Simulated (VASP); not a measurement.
Wanted: the native input for a VASP 6.6.1 run.

```yaml
Task: single point
Functional: PBE
Dispersion: D3(BJ)
Potentials_or_basis: VASP PAW PBE potentials, release 64 (Sn_d, O)
Cutoff: 520 eV
k_mesh: 7 × 7 × 1
Occupations: tetrahedron
Spin: no spin polarisation
Dipole_correction: yes
Further_INCAR_settings: ALGO = Normal; EDIFF = 1e-06; NBANDS = 50; NELMDL = -8
```

The structure of SnO lies in POSCAR:

```
SnO
1.0
    3.8201526160      0.0002954389      0.0000000000
   -0.0003145156      3.8201526145      0.0000000000
    0.0000000000      0.0000000000     22.2260756252
Sn O
4 4
Direct
    0.9999453016      0.9999453016      0.2024648920
    0.4999453016      0.4999453016      0.3087831576
    0.6249453016      0.6249453016      0.4784037449
    0.1249453016      0.1249453016      0.5847220105
    0.9999461184      0.4999461184      0.2556240248
    0.4999461184      0.9999461184      0.2556240248
    0.6249461184      0.1249461184      0.5315628777
    0.1249461184      0.6249461184      0.5315628777
```

The input as run:

INCAR

```
SYSTEM = SnO
  PREC = Accurate
  ENCUT = 520
  EDIFF = 1E-6
  ISMEAR = -5
  SIGMA = 0.05
  LREAL = .FALSE.
  LASPH = .TRUE.
  NELM = 120
  ALGO = Normal
  ISIF = 2
  LWAVE = .FALSE.
  LCHARG = .FALSE.
  LDIPOL = .TRUE.
  IDIPOL = 3
  DIPOL = 0.5 0.5 0.394
  GGA = PE
  IVDW = 12
  NBANDS = 50
  GGA_COMPAT = .FALSE.
  NELMDL = -8
```

KPOINTS

```
Automatic mesh
0
G
  7 7 1
  0 0 0
```

Potentials or basis: VASP PAW PBE potentials, release 64 (Sn_d, O).

The run is started by

```sh
$ cat potpaw_PBE.64/Sn_d/POTCAR potpaw_PBE.64/O/POTCAR > POTCAR
$ mpirun -np 1 vasp_std > vasp.out
```

It gave:

```
Largest force              : 0.180 eV/Å
Band gap on the k mesh     : 2.07 eV (least direct gap 2.33 eV)
Dispersion energy per atom : -0.159 eV
```

Caveat: spin-orbit coupling is left out, which moves the levels of the heavy elements.

It took 13 min on 1 thread of Oxide Virtual Turin-like Processor, with other jobs on the host, peak memory 0.41 GiB.
